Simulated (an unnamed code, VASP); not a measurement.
## Two plane-wave programs on Au

```xyz
2
Lattice="0.0000 -2.0455 -2.0455 0.0000 2.0455 -2.0455 4.0910 0.0000 0.0000" Properties=species:S:1:pos:R:3 pbc="T T T"
Au    2.0455   -0.1414   -2.1869
Au    0.0000    0.1414    0.1414
```

Change from the starting cell: mode 4 (85.4 1/cm) frozen in, largest displacement -0.200 Å.

Alike in both runs: task single point; functional PBEsol; k mesh 16 × 16 × 12; occupations gaussian, width 0.15 eV; no spin polarisation.

|  | VASP | unnamed code |
| --- | --- | --- |
| version | VASP 6.6.1 | unnamed code |
| potentials or method | VASP PAW PBE potentials, release 64 (Au) | scalar-relativistic, plane waves, PAW |
| plane-wave cutoff (eV) | 520 | 420 |
| valence electrons in the cell | 22 | 38 |

```tsv
	VASP	unnamed code	unnamed code less VASP
gap on the k mesh at the Fermi level (eV)	none	none	-
pressure (GPa)	4.1	4.4	+0.27
traceless stress, the component that is largest in VASP (GPa)	5.41	5.45	+0.041
rms of the force components (eV/Å)	0.526	0.530	+0.0032
```

VASP's potentials were made for PBE, not for PBEsol. Atom by atom the forces differ by 0.003 eV/Å (rms over components). A gap of «none» marks a metal or a gap that the smearing closes. VASP's potentials hold 22 valence electrons a cell and the unnamed code's 38, so a difference there can come from the potentials and not from the codes.

Neither program's run includes spin-orbit coupling.

Run times:

- unnamed code: 3.2 s of wall time on 2 threads of an AMD EPYC 9R45 (Zen 5), started by `dft run input.yaml --threads 2 --pin off --max-ram 5120MiB --backend cpu --events-out ev --progress --plain --runs-dir out`.

Each time is that of a single run on a shared host, so it is rough. A run may also have computed things that aren't shown. The unnamed code was a development build. These times show the scale of the cost.
